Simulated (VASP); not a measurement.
# MgIr4C3 (F-43m) in VASP: single point with PBE

Aim: the single point of MgIr4C3 with PBE.

Program: VASP 6.6.1. These are calculated values, not measurements. Logs are shortened: lines on timing, memory, paths and dates and some standing lists are left out, and cuts for length are marked.

### Step 1. The cell of the first run

The structure is cubic, space group F-43m (No. 216). The conventional cell has a = 8.603 Å, b = 8.603 Å, c = 8.603 Å, α = 90.00°, β = 90.00°, γ = 90.00°. Within 4.7 Å of Mg (site symmetry -43m) lie 12 Ir at 3.57 Å and 14 C at 3.73 to 4.30 Å. Within 2.5 Å of Ir (site symmetry 3m) lie 2 C at 1.86 to 1.87 Å. C (site symmetry -43m) has 12 Ir at 3.57 Å and 4 Mg at 3.73 Å and 10 C at 3.73 to 4.30 Å within 4.7 Å. Within 2.5 Å of C (site symmetry -43m) lie 4 Ir at 1.86 Å. Within 2.5 Å of C (site symmetry -43m) lie 4 Ir at 1.87 Å.

The cell was generated, and may not be a known phase.

### Step 2. Single point, PBE

INCAR reads:

```
SYSTEM = MgIr4C3
PREC = Accurate ; ENCUT = 600
EDIFF = 1E-6 ; ISMEAR = 0
SIGMA = 0.2 ; LREAL = .FALSE.
LASPH = .TRUE. ; NELM = 120
ALGO = Normal ; ISIF = 2
LWAVE = .FALSE. ; LCHARG = .TRUE.
GGA = PE ; LELF = .TRUE.
LVHAR = .TRUE. ; NBANDS = 35
GGA_COMPAT = .FALSE.
```

KPOINTS reads:

```
regular mesh
0
G
  4 4 4
  0 0 0
```

POSCAR reads:

```
MgIr4C3
1.0
    0.0000000000      4.3014635181      4.3014635181
    4.3014635181      0.0000000000      4.3014635181
    4.3014635181      4.3014635181      0.0000000000
Mg Ir C
1 4 3
Direct
    0.2500000000      0.2500000000      0.2500000000
    0.6248171570      0.6248171570      0.6248171570
    0.6248171570      0.6248171570      0.1255485291
    0.6248171570      0.1255485291      0.6248171570
    0.1255485291      0.6248171570      0.6248171570
    0.0000000000      0.0000000000      0.0000000000
    0.5000000000      0.5000000000      0.5000000000
    0.7500000000      0.7500000000      0.7500000000
```

Potentials or basis: VASP PAW PBE potentials, release 64 (Mg, Ir, C).

The run is started by

```
$ cat potpaw_PBE.64/Mg/POTCAR potpaw_PBE.64/Ir/POTCAR potpaw_PBE.64/C/POTCAR > POTCAR
$ mpirun -np 1 vasp_std > vasp.out
```

OUTCAR:

```text
SYSTEM = MgIr4C3
   PREC = Accurate
   ENCUT = 600
   EDIFF = 1E-6
   ISMEAR = 0
   LREAL = .FALSE.
   LASPH = .TRUE.
   NELM = 120
   ISIF = 2
   GGA = PE

 ion  position               nearest neighbor table
   1  0.250  0.250  0.250-
   2  0.625  0.625  0.625-   7 1.86   8 1.87   5 3.04   3 3.04   4 3.04   3 3.05   5 3.05   4 3.05

   3  0.625  0.625  0.126-   7 1.86   8 1.87   5 3.04   2 3.04   4 3.04   4 3.05   5 3.05   2 3.05

   4  0.625  0.126  0.625-   7 1.86   8 1.87   5 3.04   2 3.04   3 3.04   5 3.05   3 3.05   2 3.05

   5  0.126  0.625  0.625-   7 1.86   8 1.87   4 3.04   2 3.04   3 3.04   4 3.05   3 3.05   2 3.05

   6  0.000  0.000  0.000-
   7  0.500  0.500  0.500-   3 1.86   4 1.86   5 1.86   2 1.86
   8  0.750  0.750  0.750-   2 1.87   3 1.87   4 1.87   5 1.87

  LATTYP: Found a face centered cubic cell.
 ALAT       =     8.6029270362

  Lattice vectors:

 A1 = (   0.0000000000,   4.3014635181,   4.3014635181)
 A2 = (   4.3014635181,   0.0000000000,   4.3014635181)
 A3 = (   4.3014635181,   4.3014635181,   0.0000000000)

Analysis of symmetry for initial positions (statically):
=====================================================================
 Subroutine PRICEL returns:
 Original cell was already a primitive cell.

 Routine SETGRP: Setting up the symmetry group for a
 face centered cubic supercell.

 Subroutine GETGRP returns: Found 24 space group operations
 (whereof 24 operations were pure point group operations)
 out of a pool of 48 trial point group operations.

The static configuration has the point symmetry T_d .

Analysis of symmetry for dynamics (positions and initial velocities):
=====================================================================
 Subroutine PRICEL returns:
 Original cell was already a primitive cell.

 Routine SETGRP: Setting up the symmetry group for a
 face centered cubic supercell.

 Subroutine GETGRP returns: Found 24 space group operations
 (whereof 24 operations were pure point group operations)
 out of a pool of 48 trial point group operations.

The dynamic configuration has the point symmetry T_d .

 Subroutine INISYM returns: Found 24 space group operations
 (whereof 24 operations are pure point group operations),
 and found     1 'primitive' translations

----------------------------------------------------------------------------------------

                                     Primitive cell

  volume of cell :     159.1764

  direct lattice vectors                    reciprocal lattice vectors
     0.000000000  4.301463518  4.301463518    -0.116239507  0.116239507  0.116239507
     4.301463518  0.000000000  4.301463518     0.116239507 -0.116239507  0.116239507
     4.301463518  4.301463518  0.000000000     0.116239507  0.116239507 -0.116239507

  length of vectors
     6.083188045  6.083188045  6.083188045     0.201332732  0.201332732  0.201332732

  position of ions in fractional coordinates (direct lattice)
     0.250000000  0.250000000  0.250000000
     0.624817157  0.624817157  0.624817157
     0.624817157  0.624817157  0.125548529
     0.624817157  0.125548529  0.624817157
     0.125548529  0.624817157  0.624817157
     0.000000000  0.000000000  0.000000000
     0.500000000  0.500000000  0.500000000
     0.750000000  0.750000000  0.750000000

  ion indices of the primitive-cell ions
   primitive index   ion index
                 1           1
                 2           2
                 3           3
                 4           4
                 5           5
                 6           6
                 7           7
                 8           8

----------------------------------------------------------------------------------------

 KPOINTS: regular mesh

Automatic generation of k-mesh.
 Grid dimensions read from file:
 generate k-points for:    4    4    4

 Generating k-lattice:

  Cartesian coordinates                     Fractional coordinates (reciprocal lattice)
    -0.029059877  0.029059877  0.029059877     0.250000000  0.000000000  0.000000000
     0.029059877 -0.029059877  0.029059877     0.000000000  0.250000000  0.000000000
     0.029059877  0.029059877 -0.029059877     0.000000000  0.000000000  0.250000000

  Length of vectors
     0.050333183  0.050333183  0.050333183

  Shift w.r.t. Gamma in fractional coordinates (k-lattice)
     0.000000000  0.000000000  0.000000000

 Subroutine IBZKPT returns following result:
 ===========================================

 Found      8 irreducible k-points:

 Following reciprocal coordinates:
            Coordinates               Weight
  0.000000  0.000000  0.000000      1.000000
  0.250000  0.000000  0.000000      8.000000
  0.500000  0.000000  0.000000      4.000000
  0.250000  0.250000  0.000000      6.000000
  0.500000  0.250000  0.000000     24.000000
 -0.250000  0.250000  0.000000     12.000000
  0.500000  0.500000  0.000000      3.000000
 -0.250000  0.500000  0.250000      6.000000
   k-points           NKPTS =      8   k-points in BZ     NKDIM =      8   number of bands    NBANDS=     35
   number of dos      NEDOS =    301   number of ions     NIONS =      8
   total plane-waves  NPLWV = 125000
   dimension x,y,z NGX =    50 NGY =   50 NGZ =   50
   dimension x,y,z NGXF=   100 NGYF=  100 NGZF=  100
   ions per type =               1   4   3
   NGX,Y,Z   is equivalent  to a cutoff of  13.66, 13.66, 13.66 a.u.
   NGXF,Y,Z  is equivalent  to a cutoff of  27.33, 27.33, 27.33 a.u.
 SYSTEM =  MgIr4C3
   PREC   = accura    normal or accurate (medium, high low for compatibility)
   ISTART =      0    job   : 0-new  1-cont  2-samecut
   ICHARG =      2    charge: 1-file 2-atom 10-const
   ISPIN  =      1    spin polarized calculation?
   LNONCOLLINEAR =      F non collinear calculations
   LSORBIT =      F    spin-orbit coupling
   LASPH  =      T    aspherical Exc in radial PAW
   ENCUT  =  600.0 eV  44.10 Ry    6.64 a.u.  12.15 12.15 12.15*2*pi/ulx,y,z
   NELM   =    120;   NELMIN=  2; NELMDL= -5     # of ELM steps
   EDIFF  = 0.1E-05   stopping-criterion for ELM
   LREAL  =      F    real-space projection
[... 7 lines left out ...]
   TEBEG  =    0.0;   TEEND  =   0.0 temperature during run
   PSTRESS=    0.0 pullay stress
   NELECT =      50.0000    total number of electrons
   NUPDOWN=      -1.0000    fix difference up-down
   EMIN   =  10.00;   EMAX   =-10.00  energy-range for DOS
   EFERMI =   0.00;   METHOD = LEGACY
   ISMEAR =     0;   SIGMA  =   0.20  broadening in eV -4-tet -1-fermi 0-gaus
   EFERMI_NEDOS =   21; number of points for ismear=-14 and -15
   IALGO  =     38    algorithm
   IMIX   =      4    mixing-type and parameters
     AMIX     =   0.40;   BMIX     =  1.00
     AMIX_MAG =   1.60;   BMIX_MAG =  1.00
  volume/ion in A,a.u.               =      19.90       134.27
  Fermi-wavevector in a.u.,A,eV,Ry     =   1.112855  2.102991 16.850085  1.238446
  Thomas-Fermi vector in A             =   2.249434
   LORBIT       =      0    0 simple, 1 ext, 2 COOP (PROOUT), +10 PAW based schemes
   GGA     = PE    functional components
   LHFCALC =     F    Hartree Fock is set to
   AEXX    =    0.0000 exact exchange contribution
   IVDW    =     0    specifies the selected vdW correction
   LEPSILON=     F    determine dielectric tensor
   LRPA    =     F    only Hartree local field effects (RPA)
 non-spin polarized calculation
 Gauss-broadening in eV      SIGMA  =   0.20
  energy-cutoff  :      600.00
  volume of cell :      159.18
 maximum number of plane-waves:      5346
 NGX is ok and might be reduce to    50

 number of electron      50.0000002 magnetization

 Free energy of the ion-electron system (eV)
  ---------------------------------------------------
  ext. energy  EPLUGINS =         0.00000000
  ---------------------------------------------------
  free energy    TOTEN  =       -48.45653236 eV

  energy without entropy =      -48.30439006  energy(sigma->0) =      -48.38046121

 E-fermi :   2.9677     XC(G=0):  -9.8466

 val. band max:        2.9664943091   @ k =   0.5000   0.0000   0.0000
 cond. band min:       2.9904515463   @ k =   0.5000   0.5000   0.0000
 fundamental gap:      0.0239572371
 Fermi energy:         2.9677262362

 k-point     1 :       0.0000    0.0000    0.0000
  band No.  band energies     occupation
      1     -11.9241      2.00000
      2      -7.3230      2.00000
      3      -5.8033      2.00000
      4      -5.4322      2.00000
      5      -5.4322      2.00000
      6      -5.4322      2.00000
[... 27 lines left out ...]
     34       6.4530      0.00000
     35       6.4530      0.00000

 k-point     2 :       0.2500    0.0000    0.0000
  band No.  band energies     occupation
      1     -11.6260      2.00000
      2      -8.3110      2.00000
      3      -5.7819      2.00000
      4      -5.2453      2.00000
      5      -5.2453      2.00000
      6      -4.4345      2.00000
[... 27 lines left out ...]
     34       6.4097      0.00000
     35       6.4097      0.00000

 k-point     3 :       0.5000    0.0000    0.0000
  band No.  band energies     occupation
      1     -11.1884      2.00000
      2      -9.1723      2.00000
      3      -5.7525      2.00000
      4      -5.0187      2.00000
      5      -5.0187      2.00000
      6      -3.3482      2.00000
[... 27 lines left out ...]
     34       6.7432      0.00000
     35       6.7432      0.00000

 k-point     4 :       0.2500    0.2500    0.0000
  band No.  band energies     occupation
      1     -11.5015      2.00000
      2      -8.6075      2.00000
      3      -5.7754      2.00000
      4      -5.0831      2.00000
      5      -5.0831      2.00000
      6      -4.3199      2.00000
[... 27 lines left out ...]
     34       7.1171      0.00000
     35       7.4909      0.00000

 k-point     5 :       0.5000    0.2500    0.0000
  band No.  band energies     occupation
      1     -10.9459      2.00000
      2      -9.5528      2.00000
      3      -5.7592      2.00000
      4      -4.8056      2.00000
      5      -4.7131      2.00000
      6      -3.3239      2.00000
[... 27 lines left out ...]
     34       7.0821      0.00000
     35       7.3051      0.00000

 k-point     6 :      -0.2500    0.2500    0.0000
  band No.  band energies     occupation
      1     -11.1838      2.00000
      2      -9.1912      2.00000
      3      -5.7690      2.00000
      4      -5.0147      2.00000
      5      -4.8059      2.00000
      6      -3.6649      2.00000
[... 27 lines left out ...]
     34       6.7014      0.00000
     35       7.0589      0.00000

 k-point     7 :       0.5000    0.5000    0.0000
  band No.  band energies     occupation
      1     -10.3681      2.00000
      2     -10.2486      2.00000
      3      -5.7424      2.00000
      4      -4.5239      2.00000
      5      -4.5239      2.00000
      6      -2.9674      2.00000
[... 27 lines left out ...]
     34       7.1381      0.00000
     35       8.1187      0.00000

 k-point     8 :      -0.2500    0.5000    0.2500
  band No.  band energies     occupation
      1     -10.3673      2.00000
      2     -10.2479      2.00000
      3      -5.7589      2.00000
      4      -4.5698      2.00000
      5      -4.5188      2.00000
      6      -2.7589      2.00000
[... 27 lines left out ...]
     34       7.0552      0.00000
     35       7.4761      0.00000

------------------------ aborting loop because EDIFF is reached ----------------------------------------

  FORCE on cell =-STRESS in cart. coord.  units (eV):
  Direction    XX          YY          ZZ          XY          YZ          ZX
  --------------------------------------------------------------------------------------
  -------------------------------------------------------------------------------------
  Total        1.3293013      1.3293013      1.3293013     -0.0000000      0.0000000     -0.0000000
  in kB       13.3799744     13.3799744     13.3799744     -0.0000000      0.0000000     -0.0000000
  external PRESSURE =      13.3799744 kB  Pullay stress =       0.0000000 kB

 VOLUME and BASIS-vectors are now :
 -----------------------------------------------------------------------------
  energy-cutoff  :      600.00
  volume of cell :      159.18
      direct lattice vectors                 reciprocal lattice vectors
     0.000000000  4.301463518  4.301463518    -0.116239507  0.116239507  0.116239507
     4.301463518  0.000000000  4.301463518     0.116239507 -0.116239507  0.116239507
     4.301463518  4.301463518  0.000000000     0.116239507  0.116239507 -0.116239507

 POSITION                                       TOTAL-FORCE (eV/Angst)
 -----------------------------------------------------------------------------------
      2.15073      2.15073      2.15073         0.000000      0.000000     -0.000000
      5.37526      5.37526      5.37526         0.031122      0.031122      0.031122
      3.22767      3.22767      5.37526        -0.031122     -0.031122      0.031122
      3.22767      5.37526      3.22767        -0.031122      0.031122     -0.031122
      5.37526      3.22767      3.22767         0.031122     -0.031122     -0.031122
      0.00000      0.00000      0.00000         0.000000      0.000000     -0.000000
      4.30146      4.30146      4.30146         0.000000      0.000000     -0.000000
      6.45220      6.45220      6.45220         0.000000      0.000000      0.000000
 -----------------------------------------------------------------------------------
    total drift:                               -0.000000     -0.000000     -0.000000

  FREE ENERGIE OF THE ION-ELECTRON SYSTEM (eV)
  ---------------------------------------------------
  free  energy   TOTEN  =       -48.4565323604 eV

  energy  without entropy=      -48.3043900589  energy(sigma->0) =      -48.38046121
```

Run time: 87 s. Hardware: 1 thread of Intel Xeon Platinum 8259CL at 2.50GHz (Skylake/Cascade Lake), shared host; peak memory 0.36 GiB.

What came out:

```yaml
Free_energy: -48.4565 eV
Pressure: 1.3 GPa
Largest_force: 0.054 eV/Å
Band_gap_on_the_k_mesh: zero (bands 25 and 26 overlap by 0.11 eV)
```

Forces on the atoms (eV/Å):
```
Mg   0.000  0.000  0.000
Ir   0.031  0.031  0.031
Ir  -0.031 -0.031  0.031
Ir  -0.031  0.031 -0.031
Ir   0.031 -0.031 -0.031
C    0.000  0.000  0.000
C    0.000  0.000  0.000
C    0.000  0.000  0.000
```

Levels at points of the mesh, in eV from the Fermi level:
| k point | band 22 | band 23 | band 24 | band 25 | band 26 | band 27 | band 28 | band 29 |
| --- | --- | --- | --- | --- | --- | --- | --- | --- |
| (0.00, 0.00, 0.00) | -0.64 | -0.64 | 0.14 | 0.14 | 0.14 | 0.24 | 0.24 | 0.24 |
| (0.50, 0.00, 0.00) | -0.75 | -0.75 | 0.00 | 0.00 | 0.24 | 0.43 | 1.07 | 1.07 |
| (0.50, 0.50, 0.00) | -0.75 | -0.69 | -0.58 | -0.29 | 0.02 | 0.02 | 0.88 | 1.22 |

Caveat: spin-orbit coupling is left out, which moves the levels of the heavy elements.

The gap in the log of VASP goes by the Fermi energy; the results here count the filled bands.